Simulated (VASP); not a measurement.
Crystal: HgTe.

```
CELL_PARAMETERS angstrom
0.00000 3.21450 3.21450
3.21450 0.00000 3.21450
3.21450 3.21450 0.00000
ATOMIC_POSITIONS crystal
Hg 0.00000 0.00000 0.00000
Te 0.25000 0.25000 0.25000
```

| Item | Value |
| --- | --- |
| Program | VASP 6.6.1 |
| Task | relaxation of cell and atoms |
| Functional | PBE |
| Potentials or basis | VASP PAW PBE potentials, release 64 (Hg, Te) |
| Cutoff | 500 eV |
| k mesh | 12 × 12 × 12 |
| Occupations | gaussian, width 0.1 eV |
| Spin | no spin polarisation |

At the start: pressure 4.6 GPa; volume 33.22 Å³/atom.

How do energy, volume and symmetry change on relaxing?

Over 5 steps the energy falls by 46.8 meV/atom and the volume is 36.84 Å³/atom (+10.9 %); space group F-43m (No. 216, to 0.1 Å) before and after.

Step by step:
```tsv
step	energy change (eV)	largest force (eV/Å)	pressure (GPa)	volume (Å³)
1	0.0000	0.0000	4.61	66.43
2	-0.0860	0.0000	-0.99	76.06
3	-0.0937	0.0000	0.02	73.63
4	-0.0937	0.0000	-0.04	73.78
5	-0.0937	0.0000	0.00	73.67
```

Final structure:
```yaml
crystal:
  lattice:
    - [0.00000, 3.32734, 3.32734]
    - [3.32734, 0.00000, 3.32734]
    - [3.32734, 3.32734, 0.00000]
  atoms:
    - { symbol: Hg, position: [0.00000, 0.00000, 0.00000] }
    - { symbol: Te, position: [0.25000, 0.25000, 0.25000] }
```

The PBE cell relaxation behind this (2 atoms in its input) took 5.7 min of wall time on one MPI rank of Intel Xeon 8481C. The command was `mpirun -np 1 vasp_std > vasp.out`. The host was shared with other jobs, which can slow a run.
